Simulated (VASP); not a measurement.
# Ti3O4 (I4/mmm) in VASP: relaxation of cell and atoms with PBEsol

Aim: the relaxation of cell and atoms of Ti3O4 with PBEsol.

All numbers are computed with VASP 6.6.1; they aren't measurements. Logs are shortened: lines on timing, memory, paths and dates and some standing lists are left out, and cuts for length are marked.

## Step 1: The cell of the first run

It takes space group I4/mmm (No. 139, tetragonal). The conventional cell has a = 4.132 Å, b = 4.132 Å, c = 8.178 Å, α = 90.00°, β = 90.00°, γ = 90.00°. Within 2.7 Å of Ti (site symmetry -4m2) lie 6 O at 2.04 to 2.07 Å. Ti (site symmetry 4/mmm) has 6 O at 2.07 to 2.09 Å within 2.7 Å. O (site symmetry mmm) has 4 Ti at 2.04 to 2.07 Å within 2.7 Å. Within 2.7 Å of O (site symmetry 4mm) lie 5 Ti at 2.07 to 2.09 Å.

## Step 2: Relaxation of cell and atoms, PBEsol

INCAR

```
SYSTEM = Ti3O4
PREC = Accurate
ENCUT = 600
EDIFF = 1E-7
ISMEAR = 0
SIGMA = 0.1
LREAL = .FALSE.
LASPH = .TRUE.
NELM = 80
ALGO = Normal
ISIF = 3
LWAVE = .FALSE.
LCHARG = .FALSE.
GGA = PS
IBRION = 2
NSW = 100
EDIFFG = -0.005
```

KPOINTS

```
regular mesh
0
G
  12 12 12
  0 0 0
```

POSCAR

```
Ti3O4
1.0
   -2.0659088900      2.0659088900      4.0891339800
    2.0659088900     -2.0659088900      4.0891339800
    2.0659088900      2.0659088900     -4.0891339800
Ti O
3 4
Direct
    0.2500000000      0.7500000000      0.5000000000
    0.5000000000      0.5000000000      0.0000000000
    0.7500000000      0.2500000000      0.5000000000
    0.0000000000      0.5000000000      0.5000000000
    0.2441151400      0.2441151400      0.0000000000
    0.5000000000      0.0000000000      0.5000000000
    0.7558848600      0.7558848600      0.0000000000
```

Potentials or basis: VASP PAW PBE potentials, release 64 (Ti_sv, O).

Command:

```bash
cat potpaw_PBE.64/Ti_sv/POTCAR potpaw_PBE.64/O/POTCAR > POTCAR
mpirun -np 1 vasp_std > vasp.out
```

OUTCAR:

```text
SYSTEM = Ti3O4
   PREC = Accurate
   ENCUT = 600
   EDIFF = 1E-7
   ISMEAR = 0
   LREAL = .FALSE.
   LASPH = .TRUE.
   NELM = 80
   ISIF = 3
   GGA = PS
   IBRION = 2
   NSW = 100
   EDIFFG = -0.005

 ion  position               nearest neighbor table
   1  0.250  0.750  0.500-   4 2.04   6 2.04   5 2.07   7 2.07   7 2.07   5 2.07   2 2.91   2 2.91
                             2 2.91   2 2.91
   2  0.500  0.500  0.000-   4 2.07   6 2.07   6 2.07   4 2.07   5 2.09   7 2.09   1 2.91   3 2.91
                             1 2.91   3 2.91   1 2.91   1 2.91   3 2.91   3 2.91
   3  0.750  0.250  0.500-   4 2.04   6 2.04   5 2.07   7 2.07   7 2.07   5 2.07   2 2.91   2 2.91
                             2 2.91   2 2.91
   4  0.000  0.500  0.500-   1 2.04   3 2.04   2 2.07   2 2.07
   5  0.244  0.244  0.000-   3 2.07   1 2.07   1 2.07   3 2.07   2 2.09
   6  0.500  0.000  0.500-   1 2.04   3 2.04   2 2.07   2 2.07
   7  0.756  0.756  0.000-   1 2.07   3 2.07   3 2.07   1 2.07   2 2.09

  LATTYP: Found a body centered tetragonal cell.
 ALAT       =     4.1318177800
 C/A-ratio  =     1.9793389727

  Lattice vectors:

 A1 = (  -2.0659088900,   2.0659088900,   4.0891339800)
 A2 = (   2.0659088900,  -2.0659088900,   4.0891339800)
 A3 = (   2.0659088900,   2.0659088900,  -4.0891339800)

Analysis of symmetry for initial positions (statically):
=====================================================================
 Subroutine PRICEL returns:
 Original cell was already a primitive cell.

 Routine SETGRP: Setting up the symmetry group for a
 body centered tetragonal supercell.

 Subroutine GETGRP returns: Found 16 space group operations
 (whereof 16 operations were pure point group operations)
 out of a pool of 16 trial point group operations.

The static configuration has the point symmetry D_4h.

Analysis of symmetry for dynamics (positions and initial velocities):
=====================================================================
 Subroutine PRICEL returns:
 Original cell was already a primitive cell.

 Routine SETGRP: Setting up the symmetry group for a
 body centered tetragonal supercell.

 Subroutine GETGRP returns: Found 16 space group operations
 (whereof 16 operations were pure point group operations)
 out of a pool of 16 trial point group operations.

The dynamic configuration has the point symmetry D_4h.

 Subroutine INISYM returns: Found 16 space group operations
 (whereof 16 operations are pure point group operations),
 and found     1 'primitive' translations

----------------------------------------------------------------------------------------

[... 124 lines left out ...]
  Fermi-wavevector in a.u.,A,eV,Ry     =   1.556518  2.941392 32.963473  2.422747
  Thomas-Fermi vector in A             =   2.660302
   LORBIT       =      0    0 simple, 1 ext, 2 COOP (PROOUT), +10 PAW based schemes
   GGA     = PS    functional components
   LHFCALC =     F    Hartree Fock is set to
   AEXX    =    0.0000 exact exchange contribution
   IVDW    =     0    specifies the selected vdW correction
   LEPSILON=     F    determine dielectric tensor
   LRPA    =     F    only Hartree local field effects (RPA)
 conjugate gradient relaxation of ions
 non-spin polarized calculation
 Gauss-broadening in eV      SIGMA  =   0.10
  energy-cutoff  :      600.00
  volume of cell :       69.81
 maximum number of plane-waves:      2357
   NGX = 21   NGY = 21   NGZ = 21

--------------------------------------- Ionic step        1  -------------------------------------------

 number of electron      60.0000003 magnetization

 Free energy of the ion-electron system (eV)
  ---------------------------------------------------
  ext. energy  EPLUGINS =         0.00000000
  ---------------------------------------------------
  free energy    TOTEN  =       -66.18231936 eV

  energy without entropy =      -66.16919989  energy(sigma->0) =      -66.17575963

------------------------ aborting loop because EDIFF is reached ----------------------------------------

  FORCE on cell =-STRESS in cart. coord.  units (eV):
  Direction    XX          YY          ZZ          XY          YZ          ZX
  --------------------------------------------------------------------------------------
  -------------------------------------------------------------------------------------
  Total       -2.1849018     -2.1849018     -2.4166304      0.0000000      0.0000000     -0.0000000
  in kB      -50.1451398    -50.1451398    -55.4634843      0.0000000      0.0000000     -0.0000000
  external PRESSURE =     -51.9179213 kB  Pullay stress =       0.0000000 kB
[... 28 lines left out ...]
--------------------------------------- Ionic step        2  -------------------------------------------

 number of electron      59.9999997 magnetization

 E-fermi :  10.2013     XC(G=0): -12.7122

 val. band max:       10.1988251244   @ k =   0.4167   0.2500   0.0833
 cond. band min:      10.2029974359   @ k =   0.3333   0.0833   0.0000
 fundamental gap:      0.0041723115
 Fermi energy:        10.2012676834

 k-point     1 :       0.0000    0.0000    0.0000
  band No.  band energies     occupation
      1     -47.7777      2.00000
      2     -47.6337      2.00000
      3     -47.5221      2.00000
      4     -24.3996      2.00000
      5     -24.3604      2.00000
      6     -24.3604      2.00000
[... 1002 lines left out ...]
  FREE ENERGIE OF THE ION-ELECTRON SYSTEM (eV)
  ---------------------------------------------------
  free  energy   TOTEN  =       -66.2070083181 eV

  energy  without entropy=      -66.1942064410  energy(sigma->0) =      -66.20060738

[... ionic steps 4 to 7 ...]

--------------------------------------- Ionic step        8  -------------------------------------------

 number of electron      59.9999995 magnetization

------------------------ aborting loop because EDIFF is reached ----------------------------------------
[... 77 lines left out ...]
--------------------------------------- Ionic step       10  -------------------------------------------

 number of electron      59.9999995 magnetization

 Free energy of the ion-electron system (eV)
  ---------------------------------------------------
  ext. energy  EPLUGINS =         0.00000000
  ---------------------------------------------------
  free energy    TOTEN  =       -66.20880684 eV

  energy without entropy =      -66.19593887  energy(sigma->0) =      -66.20237285

 E-fermi :   9.8642     XC(G=0): -12.5815

 val. band max:        9.8615155930   @ k =   0.3333   0.0833   0.0000
 cond. band min:       9.8702766089   @ k =  -0.2500   0.4167   0.1667
 fundamental gap:      0.0087610159
 Fermi energy:         9.8642277123

 k-point     1 :       0.0000    0.0000    0.0000
  band No.  band energies     occupation
      1     -48.1285      2.00000
      2     -48.0008      2.00000
      3     -47.8861      2.00000
      4     -24.7137      2.00000
      5     -24.6878      2.00000
      6     -24.6878      2.00000
[... 961 lines left out ...]
  FREE ENERGIE OF THE ION-ELECTRON SYSTEM (eV)
  ---------------------------------------------------
  free  energy   TOTEN  =       -66.2088068385 eV

  energy  without entropy=      -66.1959388674  energy(sigma->0) =      -66.20237285

 reached required accuracy - stopping structural energy minimisation
```

CONTCAR:

```text
Ti3O4
   1.00000000000000
    -2.0513162924174981    2.0513162924174981    4.0521026168380567
     2.0513162924174981   -2.0513162924174981    4.0521026168380567
     2.0513162924174981    2.0513162924174981   -4.0521026168380567
  Ti              O
     3     4
Direct
     0.2500000000000000    0.7500000000000000    0.5000000000000000
     0.5000000000000000    0.5000000000000000    0.0000000000000000
     0.7500000000000000    0.2500000000000000    0.5000000000000000
     0.0000000000000000    0.5000000000000000    0.5000000000000000
     0.2426219826969746    0.2426219826969746    0.0000000000000000
     0.5000000000000000    0.0000000000000000    0.5000000000000000
     0.7573780173030255    0.7573780173030255    0.0000000000000000

  0.00000000E+00  0.00000000E+00  0.00000000E+00
  0.00000000E+00  0.00000000E+00  0.00000000E+00
  0.00000000E+00  0.00000000E+00  0.00000000E+00
  0.00000000E+00  0.00000000E+00  0.00000000E+00
  0.00000000E+00  0.00000000E+00  0.00000000E+00
  0.00000000E+00  0.00000000E+00  0.00000000E+00
  0.00000000E+00  0.00000000E+00  0.00000000E+00
```

Run time: 45 min. Hardware: 1 thread of Intel Xeon 6975P-C (Granite Rapids), shared host; peak memory 0.53 GiB.

What came out:

```yaml
Free_energy: -66.2088 eV
Relaxed_volume: 9.74 Å³/atom
Relaxed_cell: a = 4.984 Å, b = 4.984 Å, c = 4.984 Å, α = 131.39°, β = 131.39°, γ = 71.20°
Space_group_after_relaxing_to_0.1_Å: I4/mmm (No. 139)
Energy_gained_by_relaxing: 3.8 meV/atom
Ionic_steps: 10
Pressure_after_relaxing: 0.0 GPa
Band_gap_on_the_k_mesh: zero (bands 30 and 31 overlap by 3.60 eV)
```

The path:
```tsv
step	energy change (eV)	largest force (eV/Å)	pressure (GPa)	volume (Å³)
1	0.0000	0.0229	-5.19	69.81
2	0.0115	0.3588	6.81	66.59
3	-0.0247	0.1435	-0.04	68.33
4	-0.0247	0.1469	0.05	68.30
5	-0.0260	0.0669	0.08	68.23
6	-0.0263	0.0068	0.11	68.18
7	-0.0264	0.0070	-0.12	68.23
8	-0.0265	0.0030	-0.06	68.22
9	-0.0265	0.0034	0.08	68.18
10	-0.0265	0.0006	0.03	68.20
```

Final structure:
```
Ti O
1.0
    -2.05132    2.05132    4.05210
     2.05132   -2.05132    4.05210
     2.05132    2.05132   -4.05210
Ti O
3 4
Direct
  0.25000 0.75000 0.50000
  0.50000 0.50000 0.00000
  0.75000 0.25000 0.50000
  0.00000 0.50000 0.50000
  0.24262 0.24262 0.00000
  0.50000 0.00000 0.50000
  0.75738 0.75738 0.00000
```

Caveat: the PAW data sets were made with another functional, which shifts forces and pressure a little; semilocal functionals often make such compounds metallic where correlation or magnetic order opens a gap, which also shifts bond lengths.
